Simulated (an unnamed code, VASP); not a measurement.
**CaHN: VASP beside the unnamed code**

The input POSCAR:

```
CaHN
1.0
   -1.7640407150      1.7640407150      2.8390341100
    1.7640407150     -1.7640407150      2.8390341100
    1.7640407150      1.7640407150     -2.8390341100
Ca H N
1 1 1
Direct
    0.0517159100      0.0517159100      0.0000000000
    0.6399354400      0.6399354400      0.0000000000
    0.4583496500      0.4583496500      0.0000000000
```

Contents of INCAR.step1:

```
PREC = Accurate
ENCUT = 520
EDIFF = 1E-5
ISMEAR = 0
SIGMA = 0.01
LREAL = F
LASPH = T
NELM = 120
ALGO = Normal
ISIF = 2
LWAVE = T
NBANDS = 15
GGA = PE
GGA_COMPAT = F
```

INCAR.step2

```
PREC = Accurate
ENCUT = 520
EDIFF = 1E-6
ISMEAR = 0
SIGMA = 0.01
LREAL = F
LASPH = T
NELM = 120
ALGO = Normal
ISIF = 2
LWAVE = F
LCHARG = T
GGA = B3
LHFCALC = T
AEXX = 0.2
AGGAX = 0.72
AGGAC = 0.81
ALDAC = 0.19
PRECFOCK = Normal
LELF = T
LVHAR = T
NBANDS = 15
ISTART = 1
GGA_COMPAT = F
```

File KPOINTS:

```
Automatic mesh
0
Gamma
  4 4 4
```

Input for the unnamed code:

```yaml
crystal:
  lattice:
    a: 3.52808143
    b: 3.52808143
    c: 5.67806822
    alpha: 90.0
    beta: 90.0
    gamma: 90.0
  space_group: 107
  setting:
    hermann_mauguin: I4mm
  atoms:
    - { symbol: Ca, position: [0.0, 0.0, 0.05171591] }
    - { symbol: H, position: [0.5, 0.5, 0.13993544] }
    - { symbol: "N", position: [0.0, 0.0, 0.45834965] }
  reduce_to_primitive: true
kpoints:
  mp_grid:
    grid: [4, 4, 4]
    shift: [0.0, 0.0, 0.0]
hamiltonian:
  xc: b3lyp
scf:
  occupations:
    method: fixed
output:
  eigenvalues: true
```

Alike in both runs: task single point; functional B3LYP; k mesh 4 × 4 × 4; no spin polarisation.

|  | VASP | unnamed code |
| --- | --- | --- |
| version | VASP 6.6.1 | unnamed code |
| potentials or method | VASP PAW PBE potentials, release 64 (Ca_sv, H, N), cutoff 520 eV | plane waves, PAW |
| occupations | gaussian, width 0.01 eV | fixed |
| valence electrons in the cell | 16 | 16 |

```csv
,VASP,unnamed code,unnamed code less VASP
gap on the k mesh at the Fermi level (eV),3.94,3.91,-0.030
```

VASP's potentials were made for PBE, not for B3LYP.

The k mesh is coarse, so the values compare programs but aren't converged.
